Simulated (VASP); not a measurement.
The system is CsH.

```
CELL_PARAMETERS angstrom
4.36823 0.00000 0.00000
-2.18411 3.78300 0.00000
0.00000 0.00000 7.84906
ATOMIC_POSITIONS crystal
Cs 0.00000 0.00000 0.00000
Cs 0.00000 0.00000 0.50000
H 0.33333 0.66667 0.25000
H 0.66667 0.33333 0.75000
```

Base run:

- Program: VASP 6.6.1
- Functional: PBE
- Potentials or basis: VASP PAW PBE potentials, release 64 (Cs_sv, H)
- Cutoff: 500 eV
- k mesh: 6 × 6 × 2
- Occupations: methfessel-paxton, width 0.309 eV
- Spin: no spin polarisation

Its results: band gap on the k mesh 2.28 eV; pressure 0.3 GPa.

Q: The run is repeated on the same cell with these changes: occupations from methfessel-paxton, width 0.309 eV to gaussian, width 0.01 eV; dispersion from none to D3(BJ). What comes out?

A: Band gap on the k mesh 2.27 eV; pressure -0.2 GPa.

Caveats: spin-orbit coupling is left out, which moves the levels of the heavy elements.

A k mesh can miss the band edges.

Wall times with 4 atoms in the input: PBE+D3(BJ) single point, 26 s; PBE single point, 30 s. They ran on one MPI rank of Intel Xeon 8481C. Launch command: `mpirun -np 1 vasp_std > vasp.out`. Each time covers all that its run computed. The hosts were shared, so the times are rough.
